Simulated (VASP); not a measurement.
# B (Fm-3m) in VASP: further runs, part 2 of 2

VASP 6.6.1. Earlier steps stand in the parts before.

**3. Single point, LDA**

This run uses another cell than the first one, of 5.70 Å³/atom.

The input, INCAR:

```
SYSTEM = B
PREC = Accurate
ENCUT = 500
EDIFF = 1E-6
ISMEAR = -1
SIGMA = 0.05
LREAL = .FALSE.
LASPH = .TRUE.
NELM = 120
ALGO = Normal
ISIF = 2
LWAVE = .FALSE.
LCHARG = .FALSE.
GGA = CA
NBANDS = 8
GGA_COMPAT = .FALSE.
```

The input, KPOINTS:

```
Automatic mesh
0
G
  23 23 23
  0 0 0
```

The input, POSCAR:

```
B
1.0
    0.0000000000      1.4176396348      1.4176396348
    1.4176396348      0.0000000000      1.4176396348
    1.4176396348      1.4176396348      0.0000000000
B
1
Direct
    0.0000000000      0.0000000000      0.0000000000
```

Potentials or basis: VASP PAW LDA potentials, release 64 (B).

On the command line:

```console
$ cat potpaw_LDA.64/B/POTCAR > POTCAR
$ mpirun -np 1 vasp_std > vasp.out
```

OUTCAR:

```text
SYSTEM = B
   PREC = Accurate
   ENCUT = 500
   EDIFF = 1E-6
   ISMEAR = -1
   LREAL = .FALSE.
   LASPH = .TRUE.
   NELM = 120
   ISIF = 2
   GGA = CA

 ion  position               nearest neighbor table
   1  0.000  0.000  0.000-

  LATTYP: Found a face centered cubic cell.
 ALAT       =     2.8352792696

  Lattice vectors:

 A1 = (   0.0000000000,   1.4176396348,   1.4176396348)
 A2 = (   1.4176396348,   0.0000000000,   1.4176396348)
 A3 = (   1.4176396348,   1.4176396348,   0.0000000000)

Analysis of symmetry for initial positions (statically):
=====================================================================
 Subroutine PRICEL returns:
 Original cell was already a primitive cell.

 Routine SETGRP: Setting up the symmetry group for a
 face centered cubic supercell.

 Subroutine GETGRP returns: Found 48 space group operations
 (whereof 48 operations were pure point group operations)
 out of a pool of 48 trial point group operations.

The static configuration has the point symmetry O_h .

Analysis of symmetry for dynamics (positions and initial velocities):
=====================================================================
 Subroutine PRICEL returns:
 Original cell was already a primitive cell.

 Routine SETGRP: Setting up the symmetry group for a
 face centered cubic supercell.

 Subroutine GETGRP returns: Found 48 space group operations
 (whereof 48 operations were pure point group operations)
 out of a pool of 48 trial point group operations.

The dynamic configuration has the point symmetry O_h .

 Subroutine INISYM returns: Found 48 space group operations
 (whereof 48 operations are pure point group operations),
 and found     1 'primitive' translations

----------------------------------------------------------------------------------------

                                     Primitive cell

[... 102 lines left out ...]
   EFERMI =   0.00;   METHOD = LEGACY
   ISMEAR =    -1;   SIGMA  =   0.05  broadening in eV -4-tet -1-fermi 0-gaus
   EFERMI_NEDOS =   21; number of points for ismear=-14 and -15
   IALGO  =     38    algorithm
   IMIX   =      4    mixing-type and parameters
     AMIX     =   0.40;   BMIX     =  1.00
     AMIX_MAG =   1.60;   BMIX_MAG =  1.00
  volume/ion in A,a.u.               =       5.70        38.45
  Fermi-wavevector in a.u.,A,eV,Ry     =   1.321923  2.498072 23.775905  1.747480
  Thomas-Fermi vector in A             =   2.451641
   LORBIT       =      0    0 simple, 1 ext, 2 COOP (PROOUT), +10 PAW based schemes
   GGA     = CA    functional components
   LHFCALC =     F    Hartree Fock is set to
   AEXX    =    0.0000 exact exchange contribution
   IVDW    =     0    specifies the selected vdW correction
   LEPSILON=     F    determine dielectric tensor
   LRPA    =     F    only Hartree local field effects (RPA)
 non-spin polarized calculation
  energy-cutoff  :      500.00
  volume of cell :        5.70
 maximum number of plane-waves:       153
   NGX =  7   NGY =  7   NGZ =  7

 number of electron       3.0000000 magnetization

 Free energy of the ion-electron system (eV)
  ---------------------------------------------------
  ext. energy  EPLUGINS =         0.00000000
  ---------------------------------------------------
  free energy    TOTEN  =        -6.11744235 eV

  energy without entropy =       -6.11608982  energy(sigma->0) =       -6.11676609

 E-fermi :  11.2303     XC(G=0): -13.1681

 val. band max:       11.2136442866   @ k =  -0.4348   0.4348   0.0435
 cond. band min:      11.2774601047   @ k =  -0.3913   0.4348   0.1739
 fundamental gap:      0.0638158181
 Fermi energy:        11.2302675960

 k-point     1 :       0.0000    0.0000    0.0000
  band No.  band energies     occupation
      1      -8.2489      2.00000
      2      27.3247      0.00000
      3      27.3247      0.00000
      4      27.3247      0.00000
      5      44.3808      0.00000
      6      44.3808      0.00000
      7      44.3808      0.00000
      8      48.2314      0.00000
[... 243 lines left out ...]
 k-point    24 :      -0.4783    0.0435    0.0000
  band No.  band energies     occupation
      1       0.9522      2.00000
      2       5.7138      2.00000
      3      24.0194      0.00000
      4      24.1849      0.00000
      5      39.3590      0.00000
      6      41.3869      0.00000
      7      45.6126      0.00000
      8      46.4871      0.00000

 [... further k-points ...]
[... 5 lines left out ...]
  --------------------------------------------------------------------------------------
  -------------------------------------------------------------------------------------
  Total        0.0173456      0.0173456      0.0173456     -0.0000000     -0.0000000     -0.0000000
  in kB        4.8772186      4.8772186      4.8772186     -0.0000000     -0.0000000     -0.0000000
  external PRESSURE =       4.8772186 kB  Pullay stress =       0.0000000 kB

 VOLUME and BASIS-vectors are now :
 -----------------------------------------------------------------------------
  energy-cutoff  :      500.00
  volume of cell :        5.70
      direct lattice vectors                 reciprocal lattice vectors
     0.000000000  1.417639635  1.417639635    -0.352698942  0.352698942  0.352698942
     1.417639635  0.000000000  1.417639635     0.352698942 -0.352698942  0.352698942
     1.417639635  1.417639635  0.000000000     0.352698942  0.352698942 -0.352698942

 POSITION                                       TOTAL-FORCE (eV/Angst)
 -----------------------------------------------------------------------------------
      0.00000      0.00000      0.00000         0.000000      0.000000      0.000000
 -----------------------------------------------------------------------------------
    total drift:                                0.000000     -0.000000     -0.000000

  FREE ENERGIE OF THE ION-ELECTRON SYSTEM (eV)
  ---------------------------------------------------
  free  energy   TOTEN  =        -6.1174423493 eV

  energy  without entropy=       -6.1160898219  energy(sigma->0) =       -6.11676609
```

OSZICAR:

```text
N       E                     dE             d eps       ncg     rms          rms(c)
DAV:   1    -0.405535774715E+01   -0.40554E+01   -0.15731E+03  6512   0.288E+02
DAV:   2    -0.612519074595E+01   -0.20698E+01   -0.19604E+01  7936   0.346E+01
DAV:   3    -0.612710215758E+01   -0.19114E-02   -0.19109E-02  6384   0.114E+00
DAV:   4    -0.612710221873E+01   -0.61149E-07   -0.59579E-07  8496   0.612E-03
DAV:   5    -0.612710221748E+01    0.12476E-08   -0.16394E-11  6432   0.179E-05    0.135E+00
DAV:   6    -0.612071028801E+01    0.63919E-02   -0.39459E-04  6760   0.128E-01    0.814E-01
DAV:   7    -0.611744591544E+01    0.32644E-02   -0.74760E-04  6728   0.184E-01    0.253E-02
DAV:   8    -0.611744274478E+01    0.31707E-05   -0.26126E-06  6312   0.154E-02    0.871E-03
DAV:   9    -0.611744234929E+01    0.39550E-06   -0.15259E-07  3576   0.271E-03
   1 F= -.61174423E+01 E0= -.61167661E+01  d E =-.135253E-02
```

stdout:

```text
POSCAR found type information on POSCAR B
 POSCAR found :  1 types and       1 ions
 scaLAPACK will be used
 LDA part: xc-table for (Slater(with rela. corr.)+CA(PZ))
 , standard interpolation
 POSCAR, INCAR and KPOINTS ok, starting setup
 FFT: planning ... GRIDC
 FFT: planning ... GRID_SOFT
 FFT: planning ... GRID
 WAVECAR not read
 entering main loop
```

Wall time 6.2 s (1 thread of Intel Xeon 8481C, shared host); peak memory 0.12 GiB.

Results:

| Item | Value |
| --- | --- |
| Free energy | -6.1174 eV |
| Pressure | 0.5 GPa |
| Band gap on the k mesh | zero (an odd number of electrons rules out a gap without spin polarisation) |

Levels at points of the mesh, in eV from the Fermi level:
| k point | band 1 | band 2 | band 3 | band 4 | band 5 | band 6 |
| --- | --- | --- | --- | --- | --- | --- |
| (0.00, 0.00, 0.00) | -19.48 | 16.09 | 16.09 | 16.09 | 33.15 | 33.15 |

Caveat: an odd number of electrons without spin polarisation forces a metal; a magnetic or distorted state may lie lower.

The gap in the log of VASP goes by the Fermi energy; the results here count the filled bands.